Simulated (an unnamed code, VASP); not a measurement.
## SrTiO3 in VASP and in the unnamed code

Contents of POSCAR:

```
SrTiO3
1.0
    3.6576949929      0.0000000000      0.0000000000
    0.0000000000      3.6576949929      0.0000000000
    0.0000000000      0.0000000000      3.6576949929
Sr Ti O
1 1 3
Direct
    0.0000000000      0.0000000000      0.0000000000
    0.5000000000      0.5000000000      0.5000000000
    0.5000000000      0.0000000000      0.5000000000
    0.5000000000      0.5000000000      0.0000000000
    0.0000000000      0.5000000000      0.5000000000
```

Contents of INCAR.step1:

```
PREC = Accurate
ENCUT = 1480
ISMEAR = 0
SIGMA = 0.02
LREAL = False
LASPH = True
NELM = 200
LMAXMIX = 4
LDAU = True
LDAUTYPE = 2
LDAUL = -1 2 -1
LDAUU = 0 4 0
LDAUJ = 0 0 0
NBANDS = 28
GGA = PE
ALGO = Normal
EDIFF = 1E-5
LWAVE = True
LCHARG = False
GGA_COMPAT = False
```

The input INCAR.step2:

```
PREC = Accurate
ENCUT = 1480
EDIFF = 1E-6
ISMEAR = 0
SIGMA = 0.02
LREAL = False
LASPH = True
NELM = 200
ALGO = Normal
ISIF = 2
LWAVE = False
LCHARG = False
LMAXMIX = 4
LDAU = True
LDAUTYPE = 2
LDAUL = -1 2 -1
LDAUU = 0 4 0
LDAUJ = 0 0 0
LDAUPRINT = 1
METAGGA = R2SCAN
LMIXTAU = True
NBANDS = 28
ISTART = 1
GGA_COMPAT = False
```

Contents of KPOINTS:

```
Automatic mesh
0
Gamma
  6 6 6
```

Input for the unnamed code:

```yaml
crystal:
  lattice:
    - [3.6576949929, 0.0, 0.0]
    - [0.0, 3.6576949929, 0.0]
    - [0.0, 0.0, 3.6576949929]
  atoms:
    - { symbol: Sr, position: [0.0, 0.0, 0.0] }
    - { symbol: Ti, position: [0.5, 0.5, 0.5] }
    - { symbol: O, position: [0.5, 0.0, 0.5] }
    - { symbol: O, position: [0.5, 0.5, 0.0] }
    - { symbol: O, position: [0.0, 0.5, 0.5] }
basis:
  ecutwfc: 500
kpoints:
  mp_grid: { grid: [6, 6, 6] }
  band_path: { path: [VBM, CBM], npoints: 2 }
hamiltonian:
  xc: r2scan
  hubbard: { sites: [{ species: Ti, l: d, u_eff: 4.0 }] }
scf:
  occupations: { method: gaussian, width: 0.02 }
output:
  forces: true
  stress: true
  eigenvalues: true
checkpoint:
  read: start.run
  write: ck
  compress: false
  write_wavefunctions: false
  write_every: 100000
```

Alike in both runs: task single point; functional r2SCAN; k mesh 6 × 6 × 6; occupations gaussian, width 0.02 eV; no spin polarisation; Hubbard terms Ti d U = 4.0 eV.

|  | VASP | unnamed code |
| --- | --- | --- |
| version | VASP 6.6.1 | unnamed code |
| potentials or method | VASP PAW PBE potentials, release 64 (Sr_sv, Ti_sv, O_h) | scalar-relativistic, plane waves, PAW |
| plane-wave cutoff (eV) | 1480 | 500 |
| valence electrons in the cell | 40 | 40 |

|  | VASP | unnamed code | unnamed code less VASP |
| --- | --- | --- | --- |
| gap on the k mesh at the Fermi level (eV) | 3.33 | 3.28 | -0.046 |
| least direct gap on the mesh (eV) | 3.58 | 3.51 | -0.067 |

VASP's potentials were made for PBE, not for r2SCAN. The programs project onto different local orbitals, so the same U acts differently, and such runs can settle in different states.

Run times:

|  | VASP | unnamed code |
| --- | --- | --- |
| wall time | not given | 10 s |
| run on | 1 core | 1 thread |
| processor | Intel Xeon 6975P-C (Granite Rapids) | Intel Xeon Platinum 8488C (Sapphire Rapids) |
| launch command | `mpirun -np 1 vasp_std > vasp.out` | `dft run input.yaml --threads 1 --pin off --max-ram 2560MiB --backend cpu --events-out ev --progress --plain --runs-dir out` |

Each run was timed once on a shared host, so it is rough. A time includes anything else that the run computed. The unnamed code was a development build. These times show the scale of the cost.
